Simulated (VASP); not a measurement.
Set up this calculation in VASP 6.6.1, as the native input.

* Task: single point
* Functional: HSE06
* Potentials or basis: VASP PAW PBE potentials, release 64 (Cu, Cl)
* Cutoff: 520 eV
* k mesh: 4 × 4 × 4
* Occupations: fermi-dirac, width 0.05 eV
* Spin: no spin polarisation
* Dipole correction: no
* Grid for exact exchange (PRECFOCK): Normal
* Further INCAR settings: ALGO = Normal; EDIFF = 1e-06; NBANDS = 16
* Share of exact exchange: 0.25
* Screening parameter: 0.2079 1/Å

CuCl (zinc blende type):

```
Cu Cl
1.0
     0.00000    2.71000    2.71000
     2.71000    0.00000    2.71000
     2.71000    2.71000    0.00000
Cu Cl
1 1
Cartesian
  0.0346 0.0346 0.0346
  1.3550 1.3550 1.3550
```

These files were run (other wordings do the same):

POSCAR

```
CuCl
1.0
    0.0000000000      2.7100000000      2.7100000000
    2.7100000000      0.0000000000      2.7100000000
    2.7100000000      2.7100000000      0.0000000000
Cu Cl
1 1
Direct
    0.0063913314      0.0063913314      0.0063913314
    0.2500000000      0.2500000000      0.2500000000
```

INCAR.step1

```
PREC = Accurate
ENCUT = 520
EDIFF = 1E-5
ISMEAR = -1
SIGMA = 0.05
LREAL = F
LASPH = T
NELM = 120
ALGO = Normal
ISIF = 2
LWAVE = T
GGA = PE
NBANDS = 16
GGA_COMPAT = F
```

INCAR.step2

```
PREC = Accurate
ENCUT = 520
EDIFF = 1E-6
ISMEAR = -1
SIGMA = 0.05
LREAL = F
LASPH = T
NELM = 120
ALGO = Normal
ISIF = 2
LWAVE = F
LCHARG = T
GGA = PE
LHFCALC = T
HFSCREEN = 0.2079
PRECFOCK = Normal
LELF = T
LVHAR = T
ISTART = 1
NBANDS = 16
GGA_COMPAT = F
```

KPOINTS

```
Automatic mesh
0
Gamma
  4 4 4
```

Potentials or basis: VASP PAW PBE potentials, release 64 (Cu, Cl).

Command:

```bash
$ cat potpaw_PBE.64/Cu/POTCAR potpaw_PBE.64/Cl/POTCAR > POTCAR
$ cp INCAR.step1 INCAR
$ mpirun -np 1 vasp_std > vasp.out
$ cp INCAR.step2 INCAR
$ mpirun -np 1 vasp_std > vasp.out
```

Results of the run:

The pressure is 0.6 GPa and the largest force is 0.148 eV/Å. The band gap on the k mesh is 2.28 eV.

Caveat: the k points lie up to 0.50 Å⁻¹ apart; the PAW data sets were made with another functional, which shifts forces and pressure a little.

Wall time 14 min on 1 thread of Intel Xeon 8259CL, on a shared host, peak memory 0.27 GiB.
